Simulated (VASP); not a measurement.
Input of a VASP 6.6.1 run:

File INCAR:

```
SYSTEM = TaN
PREC     = Accurate       ! precision mode
ENCUT    = 600            ! plane-wave cutoff, eV
EDIFF    = 1E-6           ! SCF threshold, eV
ISMEAR   = 0              ! smearing method
SIGMA    = 0.1            ! smearing width, eV
LREAL    = .False.        ! projectors in reciprocal space
LASPH    = .True.         ! aspherical terms in the spheres
NELM     = 120            ! most SCF steps
ALGO     = Normal         ! electronic algorithm
ISIF     = 2              ! what is computed and relaxed
LWAVE    = .False.        ! write WAVECAR
LCHARG   = .False.        ! write CHGCAR
GGA      = PE             ! functional
NBANDS   = 15             ! bands
GGA_COMPAT= .False.
```

The input KPOINTS:

```
regular mesh
0
Gamma
  12 12 12
  0 0 0
```

POSCAR

```
TaN
1.0
    0.0000000000      2.2113230000      2.2113230000
    2.2113230000      0.0000000000      2.2113230000
    2.2113230000      2.2113230000      0.0000000000
Ta N
1 1
Direct
    0.5000000000      0.5000000000      0.5000000000
    0.0000000000      0.0000000000      0.0000000000
```

Potentials or basis: VASP PAW PBE potentials, release 64 (Ta_pv, N).

Run with:

```sh
$ cat potpaw_PBE.64/Ta_pv/POTCAR potpaw_PBE.64/N/POTCAR > POTCAR
$ mpirun -np 1 vasp_std > vasp.out
```

Predict the band gap on the k mesh.

zero (bands 8 and 9 overlap by 3.91 eV).

What does it give for the pressure?

-0.5 GPa.

Caveat: spin-orbit coupling is left out, which moves the levels of the heavy elements.

Timing: the PBE single point behind this (2 atoms in its input) took 16 s on one MPI rank of Intel Xeon 8481C. The host was shared, so the time is rough.
